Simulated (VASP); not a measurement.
Wanted: the native input for a VASP 6.6.1 run.

| Quantity | Value |
| --- | --- |
| Task | single point |
| Functional | LDA |
| Potentials or basis | VASP PAW LDA potentials, release 64 (Co_sv, Mo_sv) |
| Cutoff | 690 eV |
| k mesh | 14 × 14 × 8 |
| Occupations | fermi-dirac, width 0.05 eV |
| Spin | no spin polarisation |
| Dipole correction | no |
| Further INCAR settings | ALGO = Normal; EDIFF = 1e-06; NBANDS = 22 |

The structure of CoMo lies in POSCAR:

```
CoMo
1.0
    2.5528196062      0.0000000000      0.0000000000
   -1.2764098031      2.2108066302      0.0000000000
    0.0000000000      0.0000000000      3.9630084479
Co Mo
1 1
Direct
    0.6666666667      0.3333333333      0.5000000000
    0.3333333333      0.6666666667      0.0000000000
```

One way to write it, as run:

INCAR

```
PREC = Accurate
ENCUT = 690
EDIFF = 1E-6
ISMEAR = -1
SIGMA = 0.05
LREAL = False
LASPH = True
NELM = 120
ALGO = Normal
ISIF = 2
LWAVE = False
LCHARG = False
GGA = CA
NBANDS = 22
GGA_COMPAT = False
```

KPOINTS

```
Automatic mesh
0
Gamma
  14 14 8
```

Potentials or basis: VASP PAW LDA potentials, release 64 (Co_sv, Mo_sv).

Command:

```bash
$ cat potpaw_LDA.64/Co_sv/POTCAR potpaw_LDA.64/Mo_sv/POTCAR > POTCAR
$ mpirun -np 1 vasp_std > vasp.out
```

Results of the run:

| Property | Result |
| --- | --- |
| Pressure | 39.4 GPa |
| Band gap on the k mesh | zero (an odd number of electrons rules out a gap without spin polarisation) |

Caveat: the cell stands under pressure; the run has no spin polarisation.

It took 44 s on 1 thread of Intel(R) Xeon(R) 6975P-C (Granite Rapids), on a shared host, peak memory 0.2 GiB.
